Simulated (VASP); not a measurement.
# Mo2H3 (Pm-3m) in VASP: notebook, part 2 of 2

VASP 6.6.1. The steps go on from the part before.

## 3. Single point, PBE

This run uses another cell than the first one, of 8.36 Å³/atom.

File INCAR:

```
  PREC = Accurate
  ENCUT = 520
  EDIFF = 1E-6
  ISMEAR = 0
  SIGMA = 0.1
  LREAL = F
  LASPH = T
  NELM = 60
  ALGO = Normal
  ISIF = 2
  LWAVE = F
  LCHARG = F
  GGA = PE
  NBANDS = 24
```

File KPOINTS:

```
Automatic mesh
0
Gamma
  4 4 4
```

File POSCAR:

```
Mo2H3
1.0
    3.4703444451      0.0000000000      0.0000000000
    0.0000000000      3.4703444451      0.0000000000
    0.0000000000      0.0000000000      3.4703444451
H Mo
3 2
Direct
    0.5000000000      0.0000000000      0.0000000000
    0.0000000000      0.5000000000      0.0000000000
    0.0000000000      0.0000000000      0.5000000000
    0.5000000000      0.5000000000      0.5000000000
    0.0000000000      0.0000000000      0.0000000000
```

Potentials or basis: VASP PAW PBE potentials, release 64 (H, Mo_sv).

Command:

```bash
$ cat potpaw_PBE.64/H/POTCAR potpaw_PBE.64/Mo_sv/POTCAR > POTCAR
$ mpirun -np 1 vasp_std > vasp.out
```

OUTCAR:

```text
PREC = Accurate
   ENCUT = 520
   EDIFF = 1E-6
   ISMEAR = 0
   LREAL = F
   LASPH = T
   NELM = 60
   ISIF = 2
   GGA = PE

 ion  position               nearest neighbor table
   1  0.500  0.000  0.000-   5 1.74   5 1.74
   2  0.000  0.500  0.000-   5 1.74   5 1.74
   3  0.000  0.000  0.500-   5 1.74   5 1.74
   4  0.500  0.500  0.500-   5 3.01   5 3.01   5 3.01   5 3.01   5 3.01   5 3.01   5 3.01   5 3.01

   5  0.000  0.000  0.000-   1 1.74   2 1.74   3 1.74   3 1.74   2 1.74   1 1.74   4 3.01   4 3.01
[... 458 lines left out ...]
  --------------------------------------------------------------------------------------
  -------------------------------------------------------------------------------------
  Total        0.0243315      0.0243315      0.0243315      0.0000000      0.0000000      0.0000000
  in kB        0.9327409      0.9327409      0.9327409      0.0000000      0.0000000      0.0000000
  external PRESSURE =       0.9327409 kB  Pullay stress =       0.0000000 kB

 VOLUME and BASIS-vectors are now :
 -----------------------------------------------------------------------------
  energy-cutoff  :      520.00
  volume of cell :       41.79
      direct lattice vectors                 reciprocal lattice vectors
     3.470344445  0.000000000  0.000000000     0.288155835  0.000000000  0.000000000
     0.000000000  3.470344445  0.000000000     0.000000000  0.288155835  0.000000000
     0.000000000  0.000000000  3.470344445     0.000000000  0.000000000  0.288155835

 POSITION                                       TOTAL-FORCE (eV/Angst)
 -----------------------------------------------------------------------------------
      1.73517      0.00000      0.00000         0.000000      0.000000      0.000000
      0.00000      1.73517      0.00000         0.000000      0.000000      0.000000
      0.00000      0.00000      1.73517         0.000000      0.000000      0.000000
      1.73517      1.73517      1.73517         0.000000      0.000000      0.000000
      0.00000      0.00000      0.00000         0.000000      0.000000      0.000000
 -----------------------------------------------------------------------------------
    total drift:                                0.000000      0.000000      0.000000

  FREE ENERGIE OF THE ION-ELECTRON SYSTEM (eV)
  ---------------------------------------------------
  free  energy   TOTEN  =       -29.4127701020 eV

  energy  without entropy=      -29.3844351578  energy(sigma->0) =      -29.39860263
```

stdout:

```text
POSCAR found type information on POSCAR H Mo
 POSCAR found :  2 types and       5 ions
 scaLAPACK will be used
 LDA part: xc-table for (Slater+PW92), standard interpolation
 POSCAR, INCAR and KPOINTS ok, starting setup
 FFT: planning ... GRIDC
 FFT: planning ... GRID_SOFT
 FFT: planning ... GRID
 WAVECAR not read
 entering main loop
```

Run time: 12 s. Hardware: 1 thread of Intel Xeon Platinum 8259CL at 2.50GHz (Skylake/Cascade Lake), shared host; peak memory 0.15 GiB.

Results:

```yaml
Free_energy: -29.4128 eV
Pressure: 0.1 GPa
Band_gap_on_the_k_mesh: zero (an odd number of electrons rules out a gap without spin polarisation)
```

Levels at points of the mesh, in eV from the Fermi level:
| k point | band 11 | band 12 | band 13 | band 14 | band 15 | band 16 | band 17 | band 18 | band 19 | band 20 |
| --- | --- | --- | --- | --- | --- | --- | --- | --- | --- | --- |
| (0.00, 0.00, 0.00) | -8.17 | -1.48 | -1.48 | -1.48 | -0.46 | -0.46 | 2.24 | 2.24 | 2.24 | 5.34 |
| (0.50, 0.00, 0.00) | -6.71 | -2.34 | -1.25 | -1.25 | -1.10 | -1.10 | 0.09 | 0.19 | 0.81 | 1.46 |
| (0.50, 0.50, 0.00) | -4.76 | -4.76 | -3.10 | -3.10 | -0.43 | 0.24 | 0.66 | 1.13 | 2.75 | 2.75 |
| (0.50, 0.50, 0.50) | -5.63 | -3.12 | -3.12 | -3.12 | 0.31 | 0.31 | 1.23 | 1.23 | 2.70 | 2.70 |

Caveat: the k points lie up to 0.45 Å⁻¹ apart, too coarse for converged energies and pressures of a metal; an odd number of electrons without spin polarisation forces a metal; a magnetic or distorted state may lie lower.

## 4. Single point, PBE

This run uses another cell than the first one, of 8.33 Å³/atom.

File INCAR:

```
SYSTEM = Mo2H3
ALGO = Normal
EDIFF = 1E-7
ENCUT = 520
GGA = PE
ISIF = 2
ISMEAR = 0
LASPH = .TRUE.
LCHARG = .FALSE.
LREAL = .FALSE.
LWAVE = .FALSE.
NBANDS = 24
NELM = 100
PREC = Accurate
SIGMA = 0.1
```

File KPOINTS:

```
k-points
0
G
  6 6 6
  0 0 0
```

POSCAR: that of step 3 with these lines changed.

```diff
@@ -2,5 +2,5 @@
 1.0
-    3.4703444451      0.0000000000      0.0000000000
-    0.0000000000      3.4703444451      0.0000000000
-    0.0000000000      0.0000000000      3.4703444451
+    3.4664818468      0.0000000000      0.0000000000
+    0.0000000000      3.4664818468      0.0000000000
+    0.0000000000      0.0000000000      3.4664818468
 H Mo
```

Potentials or basis: VASP PAW PBE potentials, release 64 (H, Mo_sv).

Command:

```bash
$ cat potpaw_PBE.64/H/POTCAR potpaw_PBE.64/Mo_sv/POTCAR > POTCAR
$ mpirun -np 1 vasp_std > vasp.out
```

OUTCAR:

```text
SYSTEM = Mo2H3
   EDIFF = 1E-7
   ENCUT = 520
   GGA = PE
   ISIF = 2
   ISMEAR = 0
   LASPH = .TRUE.
   LREAL = .FALSE.
   NELM = 100
   PREC = Accurate

 ion  position               nearest neighbor table
   1  0.500  0.000  0.000-   5 1.73   5 1.73
   2  0.000  0.500  0.000-   5 1.73   5 1.73
   3  0.000  0.000  0.500-   5 1.73   5 1.73
   4  0.500  0.500  0.500-   5 3.00   5 3.00   5 3.00   5 3.00   5 3.00   5 3.00   5 3.00   5 3.00

[... 739 lines left out ...]
  --------------------------------------------------------------------------------------
  -------------------------------------------------------------------------------------
  Total        0.0487972      0.0487972      0.0487972      0.0000000      0.0000000     -0.0000000
  in kB        1.8768894      1.8768894      1.8768894      0.0000000      0.0000000     -0.0000000
  external PRESSURE =       1.8768894 kB  Pullay stress =       0.0000000 kB

 VOLUME and BASIS-vectors are now :
 -----------------------------------------------------------------------------
  energy-cutoff  :      520.00
  volume of cell :       41.65
      direct lattice vectors                 reciprocal lattice vectors
     3.466481847  0.000000000  0.000000000     0.288476918  0.000000000  0.000000000
     0.000000000  3.466481847  0.000000000     0.000000000  0.288476918  0.000000000
     0.000000000  0.000000000  3.466481847     0.000000000  0.000000000  0.288476918

 POSITION                                       TOTAL-FORCE (eV/Angst)
 -----------------------------------------------------------------------------------
      1.73324      0.00000      0.00000         0.000000      0.000000      0.000000
      0.00000      1.73324      0.00000         0.000000      0.000000      0.000000
      0.00000      0.00000      1.73324         0.000000      0.000000      0.000000
      1.73324      1.73324      1.73324         0.000000      0.000000      0.000000
      0.00000      0.00000      0.00000         0.000000      0.000000      0.000000
 -----------------------------------------------------------------------------------
    total drift:                                0.000000      0.000000      0.000000

  FREE ENERGIE OF THE ION-ELECTRON SYSTEM (eV)
  ---------------------------------------------------
  free  energy   TOTEN  =       -29.4826678778 eV

  energy  without entropy=      -29.4626314363  energy(sigma->0) =      -29.47264966
```

OSZICAR:

```text
N       E                     dE             d eps       ncg     rms          rms(c)
DAV:   1     0.280457868702E+03    0.28046E+03   -0.17432E+04   968   0.129E+03
DAV:   2    -0.255254156081E+02   -0.30598E+03   -0.29399E+03  1144   0.401E+02
DAV:   3    -0.320695481836E+02   -0.65441E+01   -0.63528E+01  1144   0.590E+01
DAV:   4    -0.321022158738E+02   -0.32668E-01   -0.32623E-01  1072   0.446E+00
DAV:   5    -0.321025061671E+02   -0.29029E-03   -0.29027E-03  1152   0.377E-01    0.274E+01
DAV:   6    -0.307381722925E+02    0.13643E+01   -0.76608E+00   984   0.193E+01    0.140E+01
DAV:   7    -0.300940242638E+02    0.64415E+00   -0.39212E+00  1016   0.160E+01    0.663E+00
DAV:   8    -0.295032125002E+02    0.59081E+00   -0.10557E+00  1032   0.719E+00    0.171E+00
DAV:   9    -0.294836560523E+02    0.19556E-01   -0.36661E-02  1112   0.173E+00    0.734E-01
DAV:  10    -0.294829497283E+02    0.70632E-03   -0.50020E-03  1072   0.676E-01    0.252E-01
DAV:  11    -0.294826692668E+02    0.28046E-03   -0.51886E-04  1040   0.284E-01    0.460E-02
DAV:  12    -0.294826672663E+02    0.20005E-05   -0.31613E-05  1112   0.479E-02    0.171E-02
DAV:  13    -0.294826683390E+02   -0.10727E-05   -0.21915E-06  1096   0.182E-02    0.716E-03
DAV:  14    -0.294826678707E+02    0.46835E-06   -0.49597E-07  1032   0.771E-03    0.124E-03
DAV:  15    -0.294826678778E+02   -0.70968E-08   -0.80218E-08   512   0.259E-03
   1 F= -.29482668E+02 E0= -.29472650E+02  d E =-.200364E-01
```

stdout:

```text
POSCAR found type information on POSCAR H Mo
 POSCAR found :  2 types and       5 ions
 scaLAPACK will be used
 LDA part: xc-table for (Slater+PW92), standard interpolation
 POSCAR, INCAR and KPOINTS ok, starting setup
 FFT: planning ... GRIDC
 FFT: planning ... GRID_SOFT
 FFT: planning ... GRID
 WAVECAR not read
 entering main loop
```

Wall time 18 s (1 thread of Intel Xeon 8481C, shared host); peak memory 0.16 GiB.

What came out:

- Free energy: -29.4827 eV
- Pressure: 0.2 GPa
- Band gap on the k mesh: zero (an odd number of electrons rules out a gap without spin polarisation)

Caveat: an odd number of electrons without spin polarisation forces a metal; a magnetic or distorted state may lie lower.

## 5. Single point, PBE

File INCAR:

```
SYSTEM = Mo2H3
ALGO = Normal
EDIFF = 1E-7
ENCUT = 520
GGA = PE
ISIF = 2
ISMEAR = 0
LASPH = .True.
LCHARG = .False.
LREAL = .False.
LWAVE = .False.
NBANDS = 24
NELM = 60
PREC = Accurate
SIGMA = 0.1
```

File KPOINTS:

```
k-points
0
Gamma
  4 4 4
  0 0 0
```

POSCAR: that of step 4 with these lines changed.

```diff
@@ -2,5 +2,5 @@
 1.0
-    3.4664818468      0.0000000000      0.0000000000
-    0.0000000000      3.4664818468      0.0000000000
-    0.0000000000      0.0000000000      3.4664818468
+    3.9028748800      0.0000000000      0.0000000000
+    0.0000000000      3.9028748800      0.0000000000
+    0.0000000000      0.0000000000      3.9028748800
 H Mo
```

Command:

```bash
$ cat potpaw_PBE.64/H/POTCAR potpaw_PBE.64/Mo_sv/POTCAR > POTCAR
$ mpirun -np 1 vasp_std > vasp.out
```

Wall time 8.1 s (1 thread of Intel Xeon 8481C, shared host); peak memory 0.16 GiB.

The run converged. Its results:

```
Free energy            : -27.1088 eV
Pressure               : -30.8 GPa
Band gap on the k mesh : zero (an odd number of electrons rules out a gap without spin polarisation)
```

Levels at points of the mesh, in eV from the Fermi level:
```
           k point  band 13  band 14  band 15  band 16  band 17  band 18
(0.00, 0.00, 0.00)    -0.88    -0.88    -0.26    -0.26     1.30     1.30
(0.50, 0.00, 0.00)    -0.68    -0.68    -0.64    -0.64     0.12     0.12
(0.50, 0.50, 0.00)    -1.84    -1.84    -0.37     0.09     0.37     0.63
(0.50, 0.50, 0.50)    -1.92    -1.92     0.13     0.13     0.67     0.67
```

Caveat: the k points lie up to 0.40 Å⁻¹ apart, too coarse for converged energies and pressures of a metal; an odd number of electrons without spin polarisation forces a metal; a magnetic or distorted state may lie lower.

## 6. Summary

```tsv
task	cell	k mesh	cutoff (eV)	gap on the mesh (eV)	pressure (GPa)
relaxation of cell and atoms	relaxed from a = 3.903 Å, 5 atoms	4 × 4 × 4	600	none	-0.2
single point	a = 3.470 Å, 5 atoms	4 × 4 × 4	520	none	0.1
single point	a = 3.466 Å, 5 atoms	6 × 6 × 6	520	none	0.2
single point	a = 3.903 Å, 5 atoms	4 × 4 × 4	520	none	-30.8
```

Alike in all rows: level PBE; potentials or basis VASP PAW PBE potentials, release 64 (H, Mo_sv); no spin polarisation; smearing gaussian 0.1 eV.

Caveats: some runs use coarse meshes; an odd number of electrons without spin polarisation forces a metal; a magnetic or distorted state may lie lower; the volume moved by over 15 % at a fixed basis, so the end points are rough (at least some runs).

Total energies depend on the potentials used, so only differences within one code and one set of settings carry meaning.
